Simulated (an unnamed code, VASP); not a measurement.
# Two plane-wave programs on Sc2SnS

```
Sc Sn S
1.0
     1.77502   -3.07457   -0.00854
    -5.30491   -3.06320    0.02385
     0.03576   -0.00116   -7.74956
Sc Sn S
4 2 2
Cartesian
  -3.4945 -4.0926 -6.2289
  0.0453 -4.0981 -6.2439
  -1.7644 -5.1157 -1.4980
  0.0002 -2.0462 -1.5061
  0.0181 0.0004 -3.8751
  -1.7471 -3.0701 -3.8668
  -0.0002 -0.0001 0.0000
  -1.7647 -3.0689 0.0076
```

Change from the starting cell: cell x2, atoms moved at random (sigma 0.1 Å) and cell strained at random (1.5 %), then relaxed without symmetry.

Alike in both runs: functional PBE; k mesh 6 × 4 × 4; occupations gaussian, width 0.2 eV; no spin polarisation.

The unnamed code relaxed the structure, and its values are those at the end. VASP's run is a single point on that final structure, the one shown.

|  | VASP | unnamed code |
| --- | --- | --- |
| version | VASP 6.6.1 | unnamed code |
| potentials or method | VASP PAW PBE potentials, release 64 (Sc_sv, Sn_d, S), cutoff 520 eV | scalar-relativistic, plane waves, PAW |
| valence electrons in the cell | 84 | 84 |

|  | VASP | unnamed code | unnamed code less VASP |
| --- | --- | --- | --- |
| gap on the k mesh at the Fermi level (eV) | none | none | - |
| pressure (GPa) | 0.2 | 0.0 | -0.14 |
| rms of the force components (eV/Å) | 0.013 | 0.002 | -0.0112 |

A gap of «none» marks a metal or a gap that the smearing closes.

Cost of the runs:

- unnamed code: 262 s of wall time on 1 thread of an Intel Xeon Platinum 8259CL (Skylake/Cascade Lake), started by `dft run input.yaml --threads 1 --pin off --max-ram 3072MiB --backend cpu --events-out ev --progress --plain --runs-dir out`.

Each time is that of a single run on a shared host, so it is rough. The unnamed code's time covers its whole relaxation, of 6 steps. The unnamed code was a development build. These times show the scale of the cost.
